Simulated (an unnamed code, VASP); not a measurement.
One calculation of WS2, two programs

```xyz
6
Lattice="4.3427 0.0000 0.0000 0.0000 4.3427 0.0000 0.0000 0.0000 6.2517" Properties=species:S:1:pos:R:3 pbc="T T T"
W     0.0000    0.0000    0.0000
W     2.1713    2.1713    3.1259
S     0.0000    2.1713    1.2691
S     0.0000    2.1713    4.3950
S     2.1713    0.0000    1.8568
S     2.1713    0.0000    4.9826
```

Alike in both runs: task single point; functional r2SCAN; k mesh 4 × 4 × 4; occupations gaussian, width 0.1 eV; collinear spin.

|  | VASP | unnamed code |
| --- | --- | --- |
| version | VASP 6.6.1 | unnamed code |
| potentials or method | VASP PAW PBE potentials, release 64 (W_sv, S) | scalar-relativistic, plane waves, PAW |
| plane-wave cutoff (eV) | 550 | 500 |
| valence electrons in the cell | 52 | 52 |

|  | VASP | unnamed code | unnamed code less VASP |
| --- | --- | --- | --- |
| gap on the k mesh at the Fermi level (eV) | none | none | - |
| pressure (GPa) | -11.8 | -11.9 | -0.10 |
| traceless stress, the component that is largest in VASP (GPa) | 0.86 | 0.83 | -0.028 |
| rms of the force components (eV/Å) | 0.101 | 0.105 | +0.0039 |
| net moment per atom (μB) | 0.61 | 0.61 | 0.000 |
| size of the moment on the site where the two differ most (μB) | 1.56 | 1.27 | -0.285 |

VASP's potentials were made for PBE, not for r2SCAN. Site moments also hang on the region over which each program counts them. Atom by atom the forces differ by 0.004 eV/Å (rms over components). A gap of «none» marks a metal or a gap that the smearing closes. With one functional, cell and mesh, what is left measures potentials, basis and numerics. The unnamed code's warnings: no starting moments.

The k mesh is coarse, so the values compare programs but aren't converged. Spin-orbit coupling is off throughout.

How long it took:

- unnamed code: 17 s of wall time on 1 thread of an Intel Xeon 6975P-C (Granite Rapids), started by `dft run input.yaml --threads 1 --pin off --max-ram 2560MiB --backend cpu --events-out ev --progress --plain --runs-dir out`.

Each run was timed once on a host shared with other jobs, which can slow it. A time includes anything else that the run computed. The unnamed code was a development build.
